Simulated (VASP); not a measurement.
# AlN (P6_3mc) in VASP: single point with r2SCAN

Aim: the single point of AlN with r2SCAN.

All numbers are computed with VASP 6.6.1; they aren't measurements. Logs are shortened: lines on timing, memory, paths and dates and some standing lists are left out, and cuts for length are marked.

**1. The cell of the first run**

The structure is hexagonal, space group P6_3mc (No. 186). The conventional cell has a = 3.114 Å, b = 3.114 Å, c = 4.983 Å, α = 90.00°, β = 90.00°, γ = 120.00°. Within 2.5 Å of Al (site symmetry 3m) lie 4 N at 1.89 to 1.90 Å. Within 2.5 Å of N (site symmetry 3m) lie 4 Al at 1.89 to 1.90 Å.

**2. Single point, r2SCAN**

Input file POSCAR:

```
AlN
1.0
    3.1135756532      0.0000000000      0.0000000000
   -1.5567878266      2.6964356123      0.0000000000
    0.0000000000      0.0000000000      4.9831268734
Al N
2 2
Direct
    0.3333333333      0.6666666667     -0.0000061733
    0.6666666667      0.3333333333      0.4999938267
    0.3333333333      0.6666666667      0.3820061733
    0.6666666667      0.3333333333      0.8820061733
```

Input file INCAR.step1:

```
PREC = Accurate ; ENCUT = 660
ISMEAR = 0 ; SIGMA = 0.02
LREAL = F ; LASPH = T
NELM = 120 ; NBANDS = 16
GGA = PE ; ALGO = Normal
EDIFF = 1E-5 ; LWAVE = T
LCHARG = F ; GGA_COMPAT = F
```

Input file INCAR.step2:

```
PREC = Accurate ; ENCUT = 660
EDIFF = 1E-6 ; ISMEAR = 0
SIGMA = 0.02 ; LREAL = F
LASPH = T ; NELM = 120
ALGO = Normal ; ISIF = 2
LWAVE = F ; LCHARG = F
METAGGA = R2SCAN ; LMIXTAU = T
NBANDS = 16 ; ISTART = 1
GGA_COMPAT = F
```

Input file KPOINTS:

```
Automatic mesh
0
Gamma
  9 9 6
```

Potentials or basis: VASP PAW PBE potentials, release 64 (Al, N).

Started as:

```console
cat potpaw_PBE.64/Al/POTCAR potpaw_PBE.64/N/POTCAR > POTCAR
cp INCAR.step1 INCAR
mpirun -np 1 vasp_std > vasp.out
cp INCAR.step2 INCAR
mpirun -np 1 vasp_std > vasp.out
```

OUTCAR:

```text
PREC = Accurate
   ENCUT = 660
   EDIFF = 1E-6
   ISMEAR = 0
   LREAL = F
   LASPH = T
   NELM = 120
   ISIF = 2
   METAGGA = R2SCAN
   ISTART = 1

 ion  position               nearest neighbor table
   1  0.333  0.667  1.000-   4 1.89   4 1.89   4 1.89   3 1.90   2 3.07   2 3.07   2 3.07   2 3.07
                             2 3.07   2 3.07
   2  0.667  0.333  0.500-   3 1.89   3 1.89   3 1.89   4 1.90   1 3.07   1 3.07   1 3.07   1 3.07
                             1 3.07   1 3.07
   3  0.333  0.667  0.382-   2 1.89   2 1.89   2 1.89   1 1.90
   4  0.667  0.333  0.882-   1 1.89   1 1.89   1 1.89   2 1.90

  LATTYP: Found a hexagonal cell.
 ALAT       =     3.1135756532
 C/A-ratio  =     1.6004515157

  Lattice vectors:

 A1 = (   3.1135756532,   0.0000000000,   0.0000000000)
 A2 = (  -1.5567878266,   2.6964356123,   0.0000000000)
 A3 = (   0.0000000000,   0.0000000000,   4.9831268734)

Analysis of symmetry for initial positions (statically):
=====================================================================
 Subroutine PRICEL returns:
 Original cell was already a primitive cell.

 Routine SETGRP: Setting up the symmetry group for a
 hexagonal supercell.

 Subroutine GETGRP returns: Found 12 space group operations
 (whereof  6 operations were pure point group operations)
 out of a pool of 24 trial point group operations.

The static configuration has the point symmetry C_3v.
 The point group associated with its full space group is C_6v.

Analysis of symmetry for dynamics (positions and initial velocities):
=====================================================================
 Subroutine PRICEL returns:
 Original cell was already a primitive cell.

 Routine SETGRP: Setting up the symmetry group for a
 hexagonal supercell.

 Subroutine GETGRP returns: Found 12 space group operations
 (whereof  6 operations were pure point group operations)
 out of a pool of 24 trial point group operations.

The dynamic configuration has the point symmetry C_3v.
 The point group associated with its full space group is C_6v.

 Subroutine INISYM returns: Found 12 space group operations
 (whereof  6 operations are pure point group operations),
 and found     1 'primitive' translations

----------------------------------------------------------------------------------------

                                     Primitive cell

  volume of cell :      41.8361

  direct lattice vectors                    reciprocal lattice vectors
     3.113575653  0.000000000  0.000000000     0.321174146  0.185429979  0.000000000
    -1.556787827  2.696435612  0.000000000     0.000000000  0.370859959  0.000000000
     0.000000000  0.000000000  4.983126873     0.000000000  0.000000000  0.200677210

  length of vectors
     3.113575653  3.113575653  4.983126873     0.370859959  0.370859959  0.200677210

  position of ions in fractional coordinates (direct lattice)
     0.333333333  0.666666667  0.999993827
     0.666666667  0.333333333  0.499993827
     0.333333333  0.666666667  0.382006173
     0.666666667  0.333333333  0.882006173

  ion indices of the primitive-cell ions
   primitive index   ion index
                 1           1
                 2           2
                 3           3
                 4           4

----------------------------------------------------------------------------------------

 KPOINTS: Automatic mesh

Automatic generation of k-mesh.
 Grid dimensions read from file:
 generate k-points for:    9    9    6

 Generating k-lattice:

  Cartesian coordinates                     Fractional coordinates (reciprocal lattice)
     0.035686016  0.020603331  0.000000000     0.111111111  0.000000000  0.000000000
     0.000000000  0.041206662  0.000000000     0.000000000  0.111111111  0.000000000
     0.000000000  0.000000000  0.033446202     0.000000000  0.000000000  0.166666667

  Length of vectors
     0.041206662  0.041206662  0.033446202

  Shift w.r.t. Gamma in fractional coordinates (k-lattice)
     0.000000000  0.000000000  0.000000000

 Subroutine IBZKPT returns following result:
 ===========================================

 Found     48 irreducible k-points:

 Following reciprocal coordinates:
            Coordinates               Weight
  0.000000  0.000000  0.000000      1.000000
  0.111111 -0.000000  0.000000      6.000000
  0.222222  0.000000  0.000000      6.000000
  0.333333 -0.000000  0.000000      6.000000
  0.444444  0.000000  0.000000      6.000000
  0.111111  0.111111  0.000000      6.000000
[... 16 lines left out ...]
  0.333333  0.222222  0.166667     24.000000
  0.333333  0.333333  0.166667      4.000000
 [... further k-points ...]
   k-points           NKPTS =     48   k-points in BZ     NKDIM =     48   number of bands    NBANDS=     16
   number of dos      NEDOS =    301   number of ions     NIONS =      4
   total plane-waves  NPLWV =  32928
   dimension x,y,z NGX =    28 NGY =   28 NGZ =   42
   dimension x,y,z NGXF=    56 NGYF=   56 NGZF=   84
   ions per type =               2   2
   NGX,Y,Z   is equivalent  to a cutoff of  14.95, 14.95, 14.01 a.u.
   NGXF,Y,Z  is equivalent  to a cutoff of  29.90, 29.90, 28.02 a.u.
 SYSTEM =  unknown system
   PREC   = accura    normal or accurate (medium, high low for compatibility)
   ISTART =      1    job   : 0-new  1-cont  2-samecut
   ICHARG =      0    charge: 1-file 2-atom 10-const
   ISPIN  =      1    spin polarized calculation?
   LNONCOLLINEAR =      F non collinear calculations
   LSORBIT =      F    spin-orbit coupling
   LASPH  =      T    aspherical Exc in radial PAW
   ENCUT  =  660.0 eV  48.51 Ry    6.96 a.u.   6.52  6.52 10.44*2*pi/ulx,y,z
   NELM   =    120;   NELMIN=  2; NELMDL=  0     # of ELM steps
   EDIFF  = 0.1E-05   stopping-criterion for ELM
   LREAL  =      F    real-space projection
   EDIFFG = 0.1E-04   stopping-criterion for IOM
   NSW    =      0    number of steps for IOM
   IBRION =     -1    ionic relax: 0-MD 1-quasi-New 2-CG
   NFREE  =      0    steps in history (QN), initial steepest desc. (CG)
   ISIF   =      2    stress and relaxation
   ISYM   =      2    0-nonsym 1-usesym 2-fastsym
   POTIM  = 0.5000    time-step for ionic-motion
   TEBEG  =    0.0;   TEEND  =   0.0 temperature during run
   PSTRESS=    0.0 pullay stress
   NELECT =      16.0000    total number of electrons
   NUPDOWN=      -1.0000    fix difference up-down
   EMIN   =  10.00;   EMAX   =-10.00  energy-range for DOS
   EFERMI =   0.00;   METHOD = LEGACY
   ISMEAR =     0;   SIGMA  =   0.02  broadening in eV -4-tet -1-fermi 0-gaus
   EFERMI_NEDOS =   21; number of points for ismear=-14 and -15
   IALGO  =     38    algorithm
   IMIX   =      4    mixing-type and parameters
     AMIX     =   0.40;   BMIX     =  1.00
     AMIX_MAG =   1.60;   BMIX_MAG =  1.00
  volume/ion in A,a.u.               =      10.46        70.58
  Fermi-wavevector in a.u.,A,eV,Ry     =   1.188313  2.245587 19.212636  1.412089
  Thomas-Fermi vector in A             =   2.324446
   LORBIT       =      0    0 simple, 1 ext, 2 COOP (PROOUT), +10 PAW based schemes
   METAGGA = R2SCAN    functional components
   LHFCALC =     F    Hartree Fock is set to
   AEXX    =    0.0000 exact exchange contribution
   IVDW    =     0    specifies the selected vdW correction
   LEPSILON=     F    determine dielectric tensor
   LRPA    =     F    only Hartree local field effects (RPA)
 non-spin polarized calculation
 Gauss-broadening in eV      SIGMA  =   0.02
  energy-cutoff  :      660.00
  volume of cell :       41.84
 maximum number of plane-waves:      1641
 NGX is ok and might be reduce to    28

 number of electron      16.0000001 magnetization

 Free energy of the ion-electron system (eV)
  ---------------------------------------------------
  ext. energy  EPLUGINS =         0.00000000
  ---------------------------------------------------
  free energy    TOTEN  =       -38.45321304 eV

  energy without entropy =      -38.45321304  energy(sigma->0) =      -38.45321304

 E-fermi :   5.9575     XC(G=0): -11.3926

 val. band max:        5.8785300592   @ k =   0.0000   0.0000   0.0000
 cond. band min:      10.7391107616   @ k =   0.0000   0.0000   0.0000
 fundamental gap:      4.8605807024
 Fermi energy:         5.9575085736

 k-point     1 :       0.0000    0.0000    0.0000
  band No.  band energies     occupation
      1     -10.0817      2.00000
      2      -7.9710      2.00000
      3      -0.1721      2.00000
      4       4.9772      2.00000
      5       4.9772      2.00000
      6       5.6403      2.00000
[... 8 lines left out ...]
     15      19.9277      0.00000
     16      19.9281      0.00000

 k-point     2 :       0.1111   -0.0000    0.0000
  band No.  band energies     occupation
      1      -9.9251      2.00000
      2      -7.8846      2.00000
      3       0.0178      2.00000
      4       4.2801      2.00000
      5       4.7772      2.00000
      6       4.9736      2.00000
[... 8 lines left out ...]
     15      19.7868      0.00000
     16      19.9089      0.00000

 k-point     3 :       0.2222    0.0000    0.0000
  band No.  band energies     occupation
      1      -9.4825      2.00000
      2      -7.6696      2.00000
      3       0.5681      2.00000
      4       2.7763      2.00000
      5       3.7066      2.00000
      6       4.3651      2.00000
[... 8 lines left out ...]
     15      19.0186      0.00000
     16      19.6930      0.00000

 k-point     4 :       0.3333   -0.0000    0.0000
  band No.  band energies     occupation
      1      -8.8508      2.00000
      2      -7.4639      2.00000
      3       1.3338      2.00000
      4       1.4087      2.00000
      5       2.5099      2.00000
      6       3.9805      2.00000
[... 8 lines left out ...]
     15      18.9550      0.00000
     16      21.3075      0.00000
[... 324 lines left out ...]
 k-point    22 :       0.2222    0.2222    0.1667
  band No.  band energies     occupation
      1      -8.4515      2.00000
      2      -7.4777      2.00000
      3       1.2447      2.00000
      4       1.4613      2.00000
      5       2.7663      2.00000
      6       3.1924      2.00000
[... 8 lines left out ...]
     15      19.0912      0.00000
     16      21.9248      0.00000

 k-point    23 :       0.3333    0.2222    0.1667
  band No.  band energies     occupation
      1      -7.9494      2.00000
      2      -7.4697      2.00000
      3       0.8267      2.00000
      4       1.5230      2.00000
      5       2.3422      2.00000
      6       3.3623      2.00000
[... 8 lines left out ...]
     15      19.6075      0.00000
     16      21.7739      0.00000

 k-point    24 :       0.3333    0.3333    0.1667
  band No.  band energies     occupation
      1      -7.6190      2.00000
      2      -7.6190      2.00000
      3       1.1152      2.00000
      4       1.6812      2.00000
      5       1.6812      2.00000
      6       3.1298      2.00000
[... 8 lines left out ...]
     15      19.8745      0.00000
     16      22.0435      0.00000

 [... further k-points ...]

------------------------ aborting loop because EDIFF is reached ----------------------------------------

  FORCE on cell =-STRESS in cart. coord.  units (eV):
  Direction    XX          YY          ZZ          XY          YZ          ZX
  --------------------------------------------------------------------------------------
  -------------------------------------------------------------------------------------
  Total       -0.4190100     -0.4190100     -0.3277429      0.0000000      0.0000000      0.0000000
  in kB      -16.0466211    -16.0466211    -12.5514093      0.0000000      0.0000000      0.0000000
  external PRESSURE =     -14.8815505 kB  Pullay stress =       0.0000000 kB

 VOLUME and BASIS-vectors are now :
 -----------------------------------------------------------------------------
  energy-cutoff  :      660.00
  volume of cell :       41.84
      direct lattice vectors                 reciprocal lattice vectors
     3.113575653  0.000000000  0.000000000     0.321174146  0.185429979  0.000000000
    -1.556787827  2.696435612  0.000000000     0.000000000  0.370859959  0.000000000
     0.000000000  0.000000000  4.983126873     0.000000000  0.000000000  0.200677210

 POSITION                                       TOTAL-FORCE (eV/Angst)
 -----------------------------------------------------------------------------------
     -0.00000      1.79762      4.98310        -0.000000      0.000000      0.014917
      1.55679      0.89881      2.49153         0.000000     -0.000000      0.014917
     -0.00000      1.79762      1.90359        -0.000000      0.000000     -0.014917
      1.55679      0.89881      4.39515         0.000000     -0.000000     -0.014917
 -----------------------------------------------------------------------------------
    total drift:                               -0.000000      0.000000      0.005592

  FREE ENERGIE OF THE ION-ELECTRON SYSTEM (eV)
  ---------------------------------------------------
  free  energy   TOTEN  =       -38.4532130447 eV

  energy  without entropy=      -38.4532130447  energy(sigma->0) =      -38.45321304
```

Wall time 96 s (1 thread of Intel Xeon (Emerald Rapids), shared host); peak memory 0.2 GiB.

Results:

* Free energy: -38.4532 eV
* Pressure: -1.5 GPa
* Largest force: 0.015 eV/Å
* Band gap on the k mesh: 4.86 eV

Forces in eV/Å, atoms in the order of the input:
```
Al   0.000  0.000  0.015
Al   0.000  0.000  0.015
N    0.000  0.000 -0.015
N    0.000  0.000 -0.015
```

Stress tensor (GPa, compression positive):
```
-1.60  0.00  0.00
 0.00 -1.60  0.00
 0.00  0.00 -1.26
```

Caveat: the PAW data sets were made with another functional, which shifts forces and pressure a little. A k mesh can miss the band edges.
